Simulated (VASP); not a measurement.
**Ta4Al: single point with PBE**

Crystal: Ta4Al.

```xyz
5
Lattice="-2.9660 2.9660 2.9660 2.9660 -2.9660 2.9660 2.9660 2.9660 -2.9660" Properties=species:S:1:pos:R:3 pbc="T T T"
Ta    1.4830    1.4830   -1.4830
Ta   -1.4830    1.4830    1.4830
Ta    1.4830    1.4830    1.4830
Ta    1.4830   -1.4830    1.4830
Al    0.0000    0.0000    0.0000
```

The cell was generated, and may not be a known phase.

```yaml
Program: VASP 6.6.1
Task: single point
Functional: PBE
Potentials_or_basis: VASP PAW PBE potentials, release 64 (Ta_pv, Al)
Cutoff: 500 eV
k_mesh: 4 × 4 × 4
Occupations: gaussian, width 0.1 eV
Spin: no spin polarisation
```

```
Pressure               : 0.2 GPa
Band gap on the k mesh : zero (an odd number of electrons rules out a gap without spin polarisation)
```

Levels at points of the mesh, in eV from the Fermi level:
| k point | band 21 | band 22 | band 23 | band 24 | band 25 | band 26 | band 27 | band 28 |
| --- | --- | --- | --- | --- | --- | --- | --- | --- |
| (0.00, 0.00, 0.00) | -2.06 | 0.41 | 0.41 | 0.41 | 1.45 | 1.45 | 1.45 | 2.30 |
| (0.50, 0.00, 0.00) | -0.87 | -0.82 | -0.67 | -0.12 | 0.58 | 0.75 | 0.77 | 0.78 |
| (0.50, 0.50, 0.50) | -1.57 | -1.57 | -0.65 | -0.65 | 1.04 | 1.04 | 1.04 | 1.75 |

It took 40 s on 1 thread of Intel Xeon 8481C, on a shared host, peak memory 0.24 GiB.

Caveat: the k points lie up to 0.37 Å⁻¹ apart, too coarse for converged energies and pressures of a metal; spin-orbit coupling is left out, which moves the levels of the heavy elements.
